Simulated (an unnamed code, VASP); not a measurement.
# In3GaSb2N2: VASP beside the unnamed code

The input INCAR:

```
SYSTEM = In3GaSb2N2
PREC = Accurate
ENCUT = 600
EDIFF = 1E-7
ISMEAR = 0
SIGMA = 0.15
LREAL = .FALSE.
LASPH = .TRUE.
NELM = 100
ALGO = Normal
ISIF = 3
LWAVE = .FALSE.
LCHARG = .FALSE.
GGA = PE
IBRION = 2
NSW = 36
EDIFFG = -0.08
```

Contents of KPOINTS:

```
Automatic mesh
0
G
  3 3 2
  0 0 0
```

Contents of POSCAR:

```
In3GaSb2N2
1.0
    4.6172675600      0.0000000000      0.0000000000
    0.0000000000      4.6172675600      0.0000000000
    0.0000000000      0.0000000000      8.1766611400
In Ga Sb N
3 1 2 2
Direct
    0.0000000000      0.0000000000      0.7331634700
    0.0000000000      0.0000000000      0.2668365300
    0.0000000000      0.0000000000      0.0000000000
    0.5000000000      0.5000000000      0.0000000000
    0.5000000000      0.0000000000      0.5000000000
    0.0000000000      0.5000000000      0.5000000000
    0.5000000000      0.0000000000      0.0000000000
    0.0000000000      0.5000000000      0.0000000000
```

Input for the unnamed code:

```yaml
crystal:
  lattice:
    - [4.61726756, 0.0, 0.0]
    - [0.0, 4.61726756, 0.0]
    - [0.0, 0.0, 8.17666114]
  atoms:
    - { symbol: In, position: [0.0, 0.0, 0.73316347] }
    - { symbol: In, position: [0.0, 0.0, 0.26683653] }
    - { symbol: In, position: [0.0, 0.0, 0.0] }
    - { symbol: Ga, position: [0.5, 0.5, 0.0] }
    - { symbol: Sb, position: [0.5, 0.0, 0.5] }
    - { symbol: Sb, position: [0.0, 0.5, 0.5] }
    - { symbol: "N", position: [0.5, 0.0, 0.0] }
    - { symbol: "N", position: [0.0, 0.5, 0.0] }
basis:
  ecutwfc: 420
kpoints:
  mp_grid: { grid: [3, 3, 2] }
hamiltonian:
  xc: pbe
scf:
  occupations: { method: gaussian, width: 0.15 }
  lower_state_search: "off"
output:
  forces: true
  stress: true
  eigenvalues: true
relax:
  adjacent_minimum: "off"
  f_tol: 0.08
  max_steps: 16
  cell: { stress_tol: 0.8 }
```

Alike in both runs: task relaxation of cell and atoms; functional PBE; k mesh 3 × 3 × 2; occupations gaussian, width 0.15 eV; no spin polarisation.

|  | VASP | unnamed code |
| --- | --- | --- |
| version | VASP 6.6.1 | unnamed code |
| potentials or method | VASP PAW PBE potentials, release 64 (In_d, Ga_d, Sb, N), cutoff 600 eV | scalar-relativistic, plane waves, PAW |
| valence electrons in the cell | 72 | 92 |

```csv
,VASP,unnamed code,unnamed code less VASP
"gap on the k mesh at the Fermi level, each at its own relaxed structure (eV)",none,none,-
relaxed volume (Å³/atom),26.43,27.05,+0.615
relaxed length of the cell vector where the two differ most in proportion (Å),11.324,11.689,+0.3651
```

A gap of «none» marks a metal or a gap that the smearing closes. VASP's potentials hold 72 valence electrons a cell and the unnamed code's 92, so a difference there can come from the potentials and not from the codes.

The k mesh is coarse, so the values compare programs but aren't converged. Neither program's run includes spin-orbit coupling. Noted on VASP's run: the volume moved by over 15 %.

Cost of the runs:

- unnamed code: 43 s of wall time on 1 thread of an Intel Xeon 6975P-C (Granite Rapids), started by `dft run input.yaml --threads 1 --pin off --max-ram 2560MiB --backend cpu --events-out ev --progress --plain --runs-dir out`.

Each run was timed once on a host shared with other jobs, which can slow it. The unnamed code's time covers its whole relaxation, of 14 steps. The unnamed code was a development build. These times show the scale of the cost.
